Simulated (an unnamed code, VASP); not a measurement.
## Ir2O: VASP beside the unnamed code

```xyz
3
Lattice="4.2249 0.0000 0.0000 -2.1125 3.6589 0.0000 0.0000 0.0000 2.6542" Properties=species:S:1:pos:R:3 pbc="T T T"
Ir    0.0000    2.4393    1.3271
Ir    2.1125    1.2196    1.3271
O     0.0000    0.0000    0.0000
```

Change from the starting cell: species swapped into the LaGa2 type (P6/mmm, No. 191).

Alike in both runs: functional PBE; k mesh 6 × 6 × 6; occupations gaussian, width 0.1 eV; collinear spin.

The unnamed code relaxed the structure, and its values are those at the end. VASP's run is a single point on that final structure, the one shown.

```csv
,VASP,unnamed code
version,VASP 6.6.1,unnamed code
potentials or method,"VASP PAW PBE potentials, release 64 (Ir, O)","scalar-relativistic, plane waves, PAW"
plane-wave cutoff (eV),520,420
valence electrons in the cell,24,40
```

```tsv
	VASP	unnamed code	unnamed code less VASP
gap on the k mesh at the Fermi level (eV)	none	none	-
pressure (GPa)	0.1	0.1	-0.05
net moment per atom (μB)	0.00	0.00	0.000
```

A gap of «none» marks a metal or a gap that the smearing closes. The functional is the same, so the differences come from potentials, cutoffs and numerics. VASP's potentials hold 24 valence electrons a cell and the unnamed code's 40, so a difference there can come from the potentials and not from the codes. The unnamed code's warnings: seeded moment not kept.

The k mesh is coarse, so the values compare programs but aren't converged. Neither program's run includes spin-orbit coupling.

How long it took:

- unnamed code: 33 s of wall time on 1 thread of an Intel Xeon 6975P-C (Granite Rapids), started by `dft run input.yaml --threads 1 --pin off --max-ram 2560MiB --backend cpu --events-out ev --progress --plain --runs-dir out`.

Each run was timed once on a shared host, so it is rough. The unnamed code's time covers its whole relaxation, of 14 steps. The unnamed code was a development build.
